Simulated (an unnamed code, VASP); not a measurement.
## One calculation of Zn3Cu, two programs

Contents of INCAR:

```
SYSTEM = Zn3Cu
PREC     = Accurate       ! precision mode
ENCUT    = 600            ! plane-wave cutoff, eV
EDIFF    = 1E-7           ! SCF threshold, eV
ISMEAR   = 0              ! smearing method
SIGMA    = 0.1            ! smearing width, eV
LREAL    = .False.        ! projectors in reciprocal space
LASPH    = .True.         ! aspherical terms in the spheres
NELM     = 120            ! most SCF steps
ALGO     = Normal         ! electronic algorithm
ISIF     = 3              ! what is computed and relaxed
LWAVE    = .False.        ! write WAVECAR
LCHARG   = .False.        ! write CHGCAR
GGA      = PE             ! functional
IBRION   = 2              ! ionic algorithm
NSW      = 90             ! ionic steps
EDIFFG   = -0.04          ! ionic threshold
GGA_COMPAT= .False.      
NELMIN   = 4
```

Contents of KPOINTS:

```
Automatic mesh
0
Gamma
  6 6 6
  0 0 0
```

Contents of POSCAR:

```
Zn3Cu
1.0
   -2.4350835500      2.4350835500      2.4350835500
    2.4350835500     -2.4350835500      2.4350835500
    2.4350835500      2.4350835500     -2.4350835500
Zn Cu
3 1
Direct
    0.0000000000      0.5000000000      0.5000000000
    0.5000000000      0.0000000000      0.5000000000
    0.5000000000      0.5000000000      0.0000000000
    0.0000000000      0.0000000000      0.0000000000
```

Input for the unnamed code:

```yaml
crystal:
  lattice:
    - [-2.43508355, 2.43508355, 2.43508355]
    - [2.43508355, -2.43508355, 2.43508355]
    - [2.43508355, 2.43508355, -2.43508355]
  atoms:
    - { symbol: Zn, position: [0.0, 0.5, 0.5] }
    - { symbol: Zn, position: [0.5, 0.0, 0.5] }
    - { symbol: Zn, position: [0.5, 0.5, 0.0] }
    - { symbol: Cu, position: [0.0, 0.0, 0.0] }
basis:
  ecutwfc: 420
kpoints:
  mp_grid: { grid: [6, 6, 6] }
hamiltonian:
  xc: pbe
scf:
  occupations: { method: gaussian, width: 0.1 }
  lower_state_search: "off"
output:
  forces: true
  stress: true
  eigenvalues: true
relax:
  adjacent_minimum: "off"
  f_tol: 0.04
  max_steps: 70
  cell: { stress_tol: 0.4 }
```

Change from the starting cell: species swapped into the Sb3Au type (Im-3m, No. 229).

Alike in both runs: task relaxation of cell and atoms; functional PBE; k mesh 6 × 6 × 6; occupations gaussian, width 0.1 eV; no spin polarisation.

|  | VASP | unnamed code |
| --- | --- | --- |
| version | VASP 6.6.1 | unnamed code |
| potentials or method | VASP PAW PBE potentials, release 64 (Zn, Cu), cutoff 600 eV | scalar-relativistic, plane waves, PAW |
| valence electrons in the cell | 47 | 55 |

|  | VASP | unnamed code | unnamed code less VASP |
| --- | --- | --- | --- |
| gap on the k mesh at the Fermi level, each at its own relaxed structure (eV) | none | none | - |
| relaxed volume (Å³/atom) | 16.81 | 16.75 | -0.062 |
| relaxed cell length with the largest relative difference (Å) | 4.437 | 4.431 | -0.0054 |

A gap of «none» marks a metal or a gap that the smearing closes. VASP's potentials hold 47 valence electrons a cell and the unnamed code's 55, so a difference there can come from the potentials and not from the codes.

Noted on VASP's run: the volume moved by over 15 %.

How long it took:

- unnamed code: 9.3 s of wall time on 1 thread of an AMD EPYC 7R32 (Zen 2), started by `dft run input.yaml --threads 1 --pin off --max-ram 2560MiB --backend cpu --events-out ev --progress --plain --runs-dir out`.

Each time is that of a single run on a shared host, so it is rough. The unnamed code's time covers its whole relaxation, of 5 steps. The unnamed code was a development build.
